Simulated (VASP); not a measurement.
**LiBeS3: single point with PBE**

The system is LiBeS3.

```
CELL_PARAMETERS angstrom
4.18228 0.00000 0.00000
0.00000 4.18228 0.00000
0.00000 0.00000 4.18228
ATOMIC_POSITIONS crystal
Li 0.50000 0.50000 0.48238
Be 0.00000 0.00000 0.98238
S 0.00000 0.50000 0.00000
S 0.50000 0.00000 0.00000
S 0.00000 0.00000 0.50000
```

- Program: VASP 6.6.1
- Task: single point
- Functional: PBE
- Potentials or basis: VASP PAW PBE potentials, release 64 (Li_sv, Be, S)
- Cutoff: 520 eV
- k mesh: 4 × 4 × 4
- Occupations: gaussian, width 0.1 eV
- Spin: no spin polarisation

| Quantity | Value |
| --- | --- |
| Largest force | 0.648 eV/Å |
| Band gap on the k mesh | zero (an odd number of electrons rules out a gap without spin polarisation) |

Forces on the atoms (eV/Å):
```
Li   0.000  0.000 -0.023
Be   0.000  0.000  0.445
S    0.000  0.000  0.113
S    0.000  0.000  0.113
S    0.000  0.000 -0.648
```

Levels at points of the mesh, in eV from the Fermi level:
```csv
k point,band 9,band 10,band 11,band 12,band 13,band 14,band 15,band 16
"(0.00, 0.00, 0.00)",-0.94,-0.94,-0.21,-0.20,-0.20,0.95,5.98,5.98
"(0.50, 0.00, 0.00)",-2.66,-2.66,-2.02,-0.35,-0.34,4.03,4.46,6.79
"(0.00, 0.00, 0.50)",-2.65,-2.65,-2.02,-0.35,-0.35,3.94,4.51,6.82
"(0.50, 0.50, 0.00)",-2.43,-2.37,-2.37,0.03,1.30,4.72,4.81,4.81
"(0.00, 0.50, 0.50)",-2.43,-2.37,-2.37,0.00,1.30,4.72,4.80,4.84
"(0.50, 0.50, 0.50)",0.10,0.14,1.36,1.37,1.37,2.35,5.03,5.03
```

Wall time 12 s on 1 thread of AMD EPYC 9R45 96-Core Processor (Zen 5) (shared host), peak memory 0.14 GiB.

Caveat: the k points lie up to 0.38 Å⁻¹ apart, too coarse for converged energies and pressures of a metal; an odd number of electrons without spin polarisation forces a metal; a magnetic or distorted state may lie lower.
